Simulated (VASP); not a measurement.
# GaP (R3m) in VASP: a series of runs

GaP is run at these levels: PBEsol; tasks: electric field gradients.

Program: VASP 6.6.1. These are calculated values, not measurements. Logs are shortened: lines on timing, memory, paths and dates and some standing lists are left out, and cuts for length are marked.

### 1 The cell of the first run

Symmetry: R3m, No. 160, trigonal system. Conventional cell: a = 3.835 Å, b = 3.835 Å, c = 9.535 Å, α = 90.00°, β = 90.00°, γ = 120.00°. Ga (site symmetry 3m) has 4 P at 2.35 to 2.38 Å within 3.1 Å. Within 3.1 Å of P (site symmetry 3m) lie 4 Ga at 2.35 to 2.38 Å.

### 2 Electric field gradients, PBEsol (equal xy, yz and zx shear strains of +1 %)

File INCAR:

```
SYSTEM = GaP
PREC = Accurate ; ENCUT = 400
EDIFF = 1E-8 ; ISMEAR = -1
SIGMA = 0.08 ; LREAL = .FALSE.
LASPH = .TRUE. ; NELM = 120
ALGO = Normal ; ISIF = 2
LWAVE = .FALSE. ; LCHARG = .FALSE.
GGA = PS ; LEFG = .TRUE.
NBANDS = 16 ; GGA_COMPAT = .FALSE.
```

File KPOINTS:

```
regular mesh
0
G
  12 12 12
  0 0 0
```

File POSCAR:

```
GaP
1.0
    0.0272525000      2.7388762500      2.7388762500
    2.7388762500      0.0272525000      2.7388762500
    2.7388762500      2.7388762500      0.0272525000
Ga P
1 1
Direct
    0.0000000000      0.0000000000      0.0000000000
    0.7500000000      0.7500000000      0.7500000000
```

Potentials or basis: VASP PAW PBE potentials, release 64 (Ga_d, P).

On the command line:

```bash
cat potpaw_PBE.64/Ga_d/POTCAR potpaw_PBE.64/P/POTCAR > POTCAR
mpirun -np 1 vasp_std > vasp.out
```

OUTCAR:

```text
SYSTEM = GaP
   PREC = Accurate
   ENCUT = 400
   EDIFF = 1E-8
   ISMEAR = -1
   LREAL = .FALSE.
   LASPH = .TRUE.
   NELM = 120
   ISIF = 2
   GGA = PS

 ion  position               nearest neighbor table
   1  0.000  0.000  0.000-   2 2.35   2 2.35   2 2.35   2 2.38
   2  0.750  0.750  0.750-   1 2.35   1 2.35   1 2.35   1 2.38

  LATTYP: Found a trigonal (rhomboedric) cell.
 ALAT       =     3.8734518100
 COS(alpha) =     0.5099250056

  Lattice vectors:

 A1 = (   0.0272525000,   2.7388762500,   2.7388762500)
 A2 = (   2.7388762500,   0.0272525000,   2.7388762500)
 A3 = (   2.7388762500,   2.7388762500,   0.0272525000)

Analysis of symmetry for initial positions (statically):
=====================================================================
 Subroutine PRICEL returns:
 Original cell was already a primitive cell.

 Routine SETGRP: Setting up the symmetry group for a
 trigonal (rhombohedral) supercell.

 Subroutine GETGRP returns: Found  6 space group operations
 (whereof  6 operations were pure point group operations)
 out of a pool of 12 trial point group operations.

The static configuration has the point symmetry C_3v.

Analysis of symmetry for dynamics (positions and initial velocities):
=====================================================================
 Subroutine PRICEL returns:
 Original cell was already a primitive cell.

 Routine SETGRP: Setting up the symmetry group for a
 trigonal (rhombohedral) supercell.

 Subroutine GETGRP returns: Found  6 space group operations
 (whereof  6 operations were pure point group operations)
 out of a pool of 12 trial point group operations.

The dynamic configuration has the point symmetry C_3v.

 Subroutine INISYM returns: Found  6 space group operations
 (whereof  6 operations are pure point group operations),
 and found     1 'primitive' translations

----------------------------------------------------------------------------------------

                                     Primitive cell

  volume of cell :      40.4778

  direct lattice vectors                    reciprocal lattice vectors
     0.027252500  2.738876250  2.738876250    -0.185304192  0.183478535  0.183478535
     2.738876250  0.027252500  2.738876250     0.183478535 -0.185304192  0.183478535
     2.738876250  2.738876250  0.027252500     0.183478535  0.183478535 -0.185304192

  length of vectors
     3.873451810  3.873451810  3.873451810     0.318851672  0.318851672  0.318851672

  position of ions in fractional coordinates (direct lattice)
     0.000000000  0.000000000  0.000000000
     0.750000000  0.750000000  0.750000000

  ion indices of the primitive-cell ions
   primitive index   ion index
                 1           1
                 2           2

----------------------------------------------------------------------------------------

 KPOINTS: regular mesh

Automatic generation of k-mesh.
 Grid dimensions read from file:
 generate k-points for:   12   12   12

 Generating k-lattice:

  Cartesian coordinates                     Fractional coordinates (reciprocal lattice)
    -0.015442016  0.015289878  0.015289878     0.083333333 -0.000000000 -0.000000000
     0.015289878 -0.015442016  0.015289878    -0.000000000  0.083333333 -0.000000000
     0.015289878  0.015289878 -0.015442016    -0.000000000 -0.000000000  0.083333333

  Length of vectors
     0.026570973  0.026570973  0.026570973

  Shift w.r.t. Gamma in fractional coordinates (k-lattice)
     0.000000000  0.000000000  0.000000000

 Subroutine IBZKPT returns following result:
 ===========================================

 Found    189 irreducible k-points:

 Following reciprocal coordinates:
            Coordinates               Weight
  0.000000  0.000000  0.000000      1.000000
  0.083333  0.000000 -0.000000      6.000000
  0.166667  0.000000  0.000000      6.000000
  0.250000  0.000000 -0.000000      6.000000
  0.333333 -0.000000 -0.000000      6.000000
  0.416667  0.000000  0.000000      6.000000
[... 16 lines left out ...]
  0.500000  0.166667 -0.000000     12.000000
 -0.416667  0.166667 -0.000000     12.000000
 [... further k-points ...]
   k-points           NKPTS =    189   k-points in BZ     NKDIM =    189   number of bands    NBANDS=     16
   number of dos      NEDOS =    301   number of ions     NIONS =      2
   total plane-waves  NPLWV =  21952
   dimension x,y,z NGX =    28 NGY =   28 NGZ =   28
   dimension x,y,z NGXF=    56 NGYF=   56 NGZF=   56
   ions per type =               1   1
   NGX,Y,Z   is equivalent  to a cutoff of  12.02, 12.02, 12.02 a.u.
   NGXF,Y,Z  is equivalent  to a cutoff of  24.03, 24.03, 24.03 a.u.
 SYSTEM =  GaP
   PREC   = accura    normal or accurate (medium, high low for compatibility)
   ISTART =      0    job   : 0-new  1-cont  2-samecut
   ICHARG =      2    charge: 1-file 2-atom 10-const
   ISPIN  =      1    spin polarized calculation?
   LNONCOLLINEAR =      F non collinear calculations
   LSORBIT =      F    spin-orbit coupling
   LASPH  =      T    aspherical Exc in radial PAW
   ENCUT  =  400.0 eV  29.40 Ry    5.42 a.u.   6.32  6.32  6.32*2*pi/ulx,y,z
   NELM   =    120;   NELMIN=  2; NELMDL= -5     # of ELM steps
   EDIFF  = 0.1E-07   stopping-criterion for ELM
   LREAL  =      F    real-space projection
   EDIFFG = 0.1E-06   stopping-criterion for IOM
   NSW    =      0    number of steps for IOM
   IBRION =     -1    ionic relax: 0-MD 1-quasi-New 2-CG
   NFREE  =      0    steps in history (QN), initial steepest desc. (CG)
   ISIF   =      2    stress and relaxation
   ISYM   =      2    0-nonsym 1-usesym 2-fastsym
   POTIM  = 0.5000    time-step for ionic-motion
   TEBEG  =    0.0;   TEEND  =   0.0 temperature during run
   PSTRESS=    0.0 pullay stress
   NELECT =      18.0000    total number of electrons
   NUPDOWN=      -1.0000    fix difference up-down
   EMIN   =  10.00;   EMAX   =-10.00  energy-range for DOS
   EFERMI =   0.00;   METHOD = LEGACY
   ISMEAR =    -1;   SIGMA  =   0.08  broadening in eV -4-tet -1-fermi 0-gaus
   EFERMI_NEDOS =   21; number of points for ismear=-14 and -15
   IALGO  =     38    algorithm
   IMIX   =      4    mixing-type and parameters
     AMIX     =   0.40;   BMIX     =  1.00
     AMIX_MAG =   1.60;   BMIX_MAG =  1.00
  volume/ion in A,a.u.               =      20.24       136.58
  Fermi-wavevector in a.u.,A,eV,Ry     =   1.249569  2.361342 21.244435  1.561422
  Thomas-Fermi vector in A             =   2.383603
   LORBIT       =      0    0 simple, 1 ext, 2 COOP (PROOUT), +10 PAW based schemes
   GGA     = PS    functional components
   LHFCALC =     F    Hartree Fock is set to
   AEXX    =    0.0000 exact exchange contribution
   IVDW    =     0    specifies the selected vdW correction
   LEPSILON=     F    determine dielectric tensor
   LRPA    =     F    only Hartree local field effects (RPA)
 non-spin polarized calculation
  energy-cutoff  :      400.00
  volume of cell :       40.48
 maximum number of plane-waves:       752
 NGX is ok and might be reduce to    28
   NGX = 13   NGY = 13   NGZ = 13

 number of electron      18.0000013 magnetization

 Free energy of the ion-electron system (eV)
  ---------------------------------------------------
  ext. energy  EPLUGINS =         0.00000000
  ---------------------------------------------------
  free energy    TOTEN  =        -9.91871468 eV

  energy without entropy =       -9.91871186  energy(sigma->0) =       -9.91871327

 E-fermi :   5.2883     XC(G=0): -10.0221

 val. band max:        4.5842016708   @ k =   0.0000   0.0000   0.0000
 cond. band min:       6.0320946945   @ k =   0.4167   0.4167   0.0000
 fundamental gap:      1.4478930237
 Fermi energy:         5.2883436280

 k-point     1 :       0.0000    0.0000    0.0000
  band No.  band energies     occupation
      1      -9.9716      2.00000
      2      -9.9716      2.00000
      3      -9.9680      2.00000
      4      -9.8694      2.00000
      5      -9.8694      2.00000
      6      -7.9574      2.00000
[... 8 lines left out ...]
     15      14.3425      0.00000
     16      14.3425      0.00000

 k-point     2 :       0.0833    0.0000   -0.0000
  band No.  band energies     occupation
      1      -9.9782      2.00000
      2      -9.9694      2.00000
      3      -9.9659      2.00000
      4      -9.8696      2.00000
      5      -9.8695      2.00000
      6      -7.8653      2.00000
[... 8 lines left out ...]
     15      13.9414      0.00000
     16      13.9689      0.00000
[... 387 lines left out ...]
      5      -9.8601      2.00000
      6      -5.7039      2.00000
[... 8 lines left out ...]
     15      16.2003      0.00000
     16      16.7179      0.00000

 k-point    24 :      -0.4167    0.1667   -0.0000
  band No.  band energies     occupation
      1     -10.0574      2.00000
      2      -9.9415      2.00000
      3      -9.9332      2.00000
      4      -9.8688      2.00000
      5      -9.8640      2.00000
      6      -5.6171      2.00000
[... 8 lines left out ...]
     15      14.8600      0.00000
     16      16.4526      0.00000

 [... further k-points ...]
[... 5 lines left out ...]
  --------------------------------------------------------------------------------------
  -------------------------------------------------------------------------------------
  Total       -0.1958883     -0.1958883     -0.1958883     -0.2198142     -0.2198142     -0.2198142
  in kB       -7.7535823     -7.7535823     -7.7535823     -8.7006115     -8.7006115     -8.7006115
  external PRESSURE =      -7.7535823 kB  Pullay stress =       0.0000000 kB

 VOLUME and BASIS-vectors are now :
 -----------------------------------------------------------------------------
  energy-cutoff  :      400.00
  volume of cell :       40.48
      direct lattice vectors                 reciprocal lattice vectors
     0.027252500  2.738876250  2.738876250    -0.185304192  0.183478535  0.183478535
     2.738876250  0.027252500  2.738876250     0.183478535 -0.185304192  0.183478535
     2.738876250  2.738876250  0.027252500     0.183478535  0.183478535 -0.185304192

 POSITION                                       TOTAL-FORCE (eV/Angst)
 -----------------------------------------------------------------------------------
      0.00000      0.00000      0.00000        -0.068976     -0.068976     -0.068976
      4.12875      4.12875      4.12875         0.068976      0.068976      0.068976
 -----------------------------------------------------------------------------------
    total drift:                               -0.000134     -0.000134     -0.000133

  FREE ENERGIE OF THE ION-ELECTRON SYSTEM (eV)
  ---------------------------------------------------
  free  energy   TOTEN  =        -9.9187146779 eV

  energy  without entropy=       -9.9187118558  energy(sigma->0) =       -9.91871327

 Electric field gradients (V/A^2)
---------------------------------------------------------------------
 ion       V_xx      V_yy      V_zz      V_xy      V_xz      V_yz
---------------------------------------------------------------------
   1      -0.000    -0.000     0.000     4.421     4.421     4.421
   2      -0.000    -0.000    -0.000     1.881     1.881     1.881
---------------------------------------------------------------------

 Electric field gradients after diagonalization (V/A^2)
 (convention: |V_zz| > |V_xx| > |V_yy|)
----------------------------------------------------------------------
 ion       V_xx      V_yy      V_zz     asymmetry (V_yy - V_xx)/ V_zz
----------------------------------------------------------------------
   1      -4.421    -4.421     8.842       0.000
   2      -1.881    -1.881     3.761       0.000
----------------------------------------------------------------------

           NMR quadrupolar parameters

 Cq : quadrupolar parameter    Cq=e*Q*V_zz/h
 eta: asymmetry parameters     (V_yy - V_xx)/ V_zz
 Q  : nuclear electric quadrupole moment in mb (millibarn)
----------------------------------------------------------------------
 ion       Cq(MHz)       eta       Q (mb)
----------------------------------------------------------------------
   1       0.021       0.000       1.000
   2       0.009       0.000       1.000
----------------------------------------------------------------------
```

Run time: 71 s. Hardware: 1 thread of Intel Xeon Platinum 8559C (Emerald Rapids), shared host; peak memory 0.21 GiB.

What came out:

```yaml
Free_energy: -9.9187 eV
Pressure: -0.8 GPa
Largest_force: 0.119 eV/Å
Band_gap_on_the_k_mesh: 1.45 eV, indirect (least direct gap 1.72 eV)
```

Forces in eV/Å, atoms in the order of the input:
```
Ga  -0.069 -0.069 -0.069
P    0.069  0.069  0.069
```

Stress tensor (GPa, compression positive):
```
-0.78 -0.87 -0.87
-0.87 -0.78 -0.87
-0.87 -0.87 -0.78
```

Levels at points of the mesh, in eV from the valence-band top:
```csv
k point,band 6,band 7,band 8,band 9,band 10,band 11,band 12,band 13
"(0.00, 0.00, 0.00)",-12.54,-0.05,0.00,0.00,1.72,3.68,3.88,3.88
"(0.50, 0.00, 0.00)",-10.42,-6.72,-1.17,-1.17,1.53,4.54,4.70,8.05
"(0.50, 0.50, 0.00)",-9.54,-6.82,-2.78,-2.68,1.48,1.72,10.50,10.52
"(0.50, 0.50, 0.50)",-10.53,-6.69,-1.08,-1.08,1.70,4.69,4.69,8.13
```

Electric field gradients, principal values (V/Å²):
| atom | least | middle | greatest (by size) |
| --- | --- | --- | --- |
| 1 Ga | -4.421 | -4.421 | 8.842 |
| 2 P | -1.881 | -1.881 | 3.761 |

Caveat: the cell differs from its parent crystal (equal xy, yz and zx shear strains of +1 %); without QUAD_EFG the Cq values of the log hold for a quadrupole moment of 1 mb, not for the nuclei; the PAW data sets were made with another functional, which shifts forces and pressure a little. A k mesh can miss the band edges.

### 3 Electric field gradients, PBEsol (equal xy, yz and zx shear strains of +2 %)

File INCAR:

```
PREC = Accurate
ENCUT = 400
EDIFF = 1E-8
ISMEAR = -1
SIGMA = 0.08
LREAL = F
LASPH = T
NELM = 120
ALGO = Normal
ISIF = 2
LWAVE = F
LCHARG = F
GGA = PS
LEFG = T
NBANDS = 16
GGA_COMPAT = F
```

File KPOINTS:

```
regular mesh
0
Gamma
  12 12 12
```

File POSCAR:

```
GaP
1.0
    0.0545050000      2.7525025000      2.7525025000
    2.7525025000      0.0545050000      2.7525025000
    2.7525025000      2.7525025000      0.0545050000
Ga P
1 1
Direct
    0.0000000000      0.0000000000      0.0000000000
    0.7500000000      0.7500000000      0.7500000000
```

Potentials or basis: VASP PAW PBE potentials, release 64 (Ga_d, P).

On the command line:

```bash
cat potpaw_PBE.64/Ga_d/POTCAR potpaw_PBE.64/P/POTCAR > POTCAR
mpirun -np 1 vasp_std > vasp.out
```

OUTCAR:

```text
PREC = Accurate
   ENCUT = 400
   EDIFF = 1E-8
   ISMEAR = -1
   LREAL = F
   LASPH = T
   NELM = 120
   ISIF = 2
   GGA = PS

 ion  position               nearest neighbor table
   1  0.000  0.000  0.000-   2 2.34   2 2.34   2 2.34   2 2.41
   2  0.750  0.750  0.750-   1 2.34   1 2.34   1 2.34   1 2.41

  LATTYP: Found a trigonal (rhomboedric) cell.
 ALAT       =     3.8930079399
 COS(alpha) =     0.5197000882

  Lattice vectors:

 A1 = (   0.0545050000,   2.7525025000,   2.7525025000)
 A2 = (   2.7525025000,   0.0545050000,   2.7525025000)
 A3 = (   2.7525025000,   2.7525025000,   0.0545050000)

Analysis of symmetry for initial positions (statically):
=====================================================================
 Subroutine PRICEL returns:
 Original cell was already a primitive cell.

 Routine SETGRP: Setting up the symmetry group for a
 trigonal (rhombohedral) supercell.

[... 643 lines left out ...]
  energy-cutoff  :      400.00
  volume of cell :       40.47
      direct lattice vectors                 reciprocal lattice vectors
     0.054505000  2.752502500  2.752502500    -0.187139521  0.183505744  0.183505744
     2.752502500  0.054505000  2.752502500     0.183505744 -0.187139521  0.183505744
     2.752502500  2.752502500  0.054505000     0.183505744  0.183505744 -0.187139521

 POSITION                                       TOTAL-FORCE (eV/Angst)
 -----------------------------------------------------------------------------------
      0.00000      0.00000      0.00000        -0.129425     -0.129425     -0.129425
      4.16963      4.16963      4.16963         0.129425      0.129425      0.129425
 -----------------------------------------------------------------------------------
    total drift:                               -0.000221     -0.000221     -0.000221

  FREE ENERGIE OF THE ION-ELECTRON SYSTEM (eV)
  ---------------------------------------------------
  free  energy   TOTEN  =        -9.9090673240 eV

  energy  without entropy=       -9.9090638956  energy(sigma->0) =       -9.90906561

 Electric field gradients (V/A^2)
---------------------------------------------------------------------
 ion       V_xx      V_yy      V_zz      V_xy      V_xz      V_yz
---------------------------------------------------------------------
   1      -0.000    -0.000    -0.000     8.798     8.798     8.798
   2       0.000     0.000     0.000     3.736     3.736     3.736
---------------------------------------------------------------------

 Electric field gradients after diagonalization (V/A^2)
 (convention: |V_zz| > |V_xx| > |V_yy|)
----------------------------------------------------------------------
 ion       V_xx      V_yy      V_zz     asymmetry (V_yy - V_xx)/ V_zz
----------------------------------------------------------------------
   1      -8.798    -8.798    17.596       0.000
   2      -3.736    -3.736     7.471       0.000
----------------------------------------------------------------------

           NMR quadrupolar parameters

 Cq : quadrupolar parameter    Cq=e*Q*V_zz/h
 eta: asymmetry parameters     (V_yy - V_xx)/ V_zz
 Q  : nuclear electric quadrupole moment in mb (millibarn)
----------------------------------------------------------------------
 ion       Cq(MHz)       eta       Q (mb)
----------------------------------------------------------------------
   1       0.043       0.000       1.000
   2       0.018       0.000       1.000
----------------------------------------------------------------------
```

stdout:

```text
POSCAR found type information on POSCAR GaP
 POSCAR found :  2 types and       2 ions
 scaLAPACK will be used
 -----------------------------------------------------------------------------
|                                                                             |
|                                                                             |
|     You enforced a specific xc type in the INCAR file but a different       |
|     I HOPE YOU KNOW WHAT YOU ARE DOING!                                     |
|                                                                             |
 -----------------------------------------------------------------------------

 LDA part: xc-table for (Slater+PW92), standard interpolation
 POSCAR, INCAR and KPOINTS ok, starting setup
 FFT: planning ... GRIDC
 FFT: planning ... GRID_SOFT
 FFT: planning ... GRID
 WAVECAR not read
 entering main loop
ion   1

ion   2
```

Wall time 53 s (1 thread of Intel Xeon Platinum 8559C (Emerald Rapids), shared host); peak memory 0.21 GiB.

Results:

```yaml
Free_energy: -9.9091 eV
Pressure: -0.7 GPa
Largest_force: 0.224 eV/Å
Band_gap_on_the_k_mesh: 1.41 eV, indirect (least direct gap 1.67 eV)
```

Forces on the atoms (eV/Å):
```
Ga  -0.129 -0.129 -0.129
P    0.129  0.129  0.129
```

Levels at points of the mesh, in eV from the valence-band top:
```csv
k point,band 5,band 6,band 7,band 8,band 9,band 10,band 11,band 12,band 13,band 14
"(0.00, 0.00, 0.00)",-14.47,-12.56,-0.11,0.00,0.00,1.67,3.57,3.94,3.94,8.55
"(0.50, 0.00, 0.00)",-14.46,-10.42,-6.75,-1.21,-1.21,1.46,4.43,4.74,8.02,10.68
"(0.50, 0.50, 0.00)",-14.45,-9.56,-6.84,-2.84,-2.65,1.43,1.74,10.39,10.47,11.17
"(0.50, 0.50, 0.50)",-14.47,-10.64,-6.70,-1.03,-1.03,1.81,4.73,4.73,8.16,10.60
```

Electric field gradients, principal values (V/Å²):
```
atom   least  middle  greatest (by size)
1 Ga  -8.798  -8.798              17.596
 2 P  -3.736  -3.736               7.471
```

Caveat: the cell differs from its parent crystal (equal xy, yz and zx shear strains of +2 %); without QUAD_EFG the Cq values of the log hold for a quadrupole moment of 1 mb, not for the nuclei; the PAW data sets were made with another functional, which shifts forces and pressure a little.

(Continued in part 2 of 2.)
